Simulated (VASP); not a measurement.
Here is a VASP 6.6.1 calculation.

Contents of INCAR:

```
SYSTEM = P
PREC     = Accurate       ! precision mode
ENCUT    = 520            ! plane-wave cutoff, eV
EDIFF    = 1E-7           ! SCF threshold, eV
ISMEAR   = -1             ! smearing method
SIGMA    = 0.05           ! smearing width, eV
LREAL    = .FALSE.        ! projectors in reciprocal space
LASPH    = .TRUE.         ! aspherical terms in the spheres
NELM     = 60             ! most SCF steps
ALGO     = Normal         ! electronic algorithm
ISIF     = 2              ! what is computed and relaxed
LWAVE    = .FALSE.        ! write WAVECAR
LCHARG   = .FALSE.        ! write CHGCAR
GGA      = RE             ! functional
NBANDS   = 18             ! bands
```

Contents of KPOINTS:

```
Automatic mesh
0
G
  8 8 6
  0 0 0
```

POSCAR

```
P
1.0
    1.6254735952     -5.3911768097      0.0000000000
    1.6254735952      5.3911768097      0.0000000000
    0.0000000000      0.0000000000      4.4822275814
P
4
Direct
    0.9041431300      0.0958568700      0.5888151700
    0.0958568700      0.9041431300      0.4111848300
    0.5958568700      0.4041431300      0.0888151700
    0.4041431300      0.5958568700      0.9111848300
```

Potentials or basis: VASP PAW PBE potentials, release 64 (P).

Command:

```bash
$ cat potpaw_PBE.64/P/POTCAR > POTCAR
$ mpirun -np 1 vasp_std > vasp.out
```

Question: Predict the pressure.

Answer: 6.3 GPa.

Question: What does it give for the band gap on the k mesh?

Answer: 0.09 eV.

Forces in eV/Å, atoms in the order of the input:
```
P    0.000  0.410 -0.502
P    0.000 -0.410  0.502
P    0.000 -0.410 -0.502
P    0.000  0.410  0.502
```

Caveat: the cell stands under pressure; the PAW data sets were made with another functional, which shifts forces and pressure a little. A k mesh can miss the band edges.

The revPBE single point behind this (4 atoms in its input) needed 2.1 min on one MPI rank of Intel Xeon Platinum 8375C (Ice Lake). The host was shared, so the time is rough.
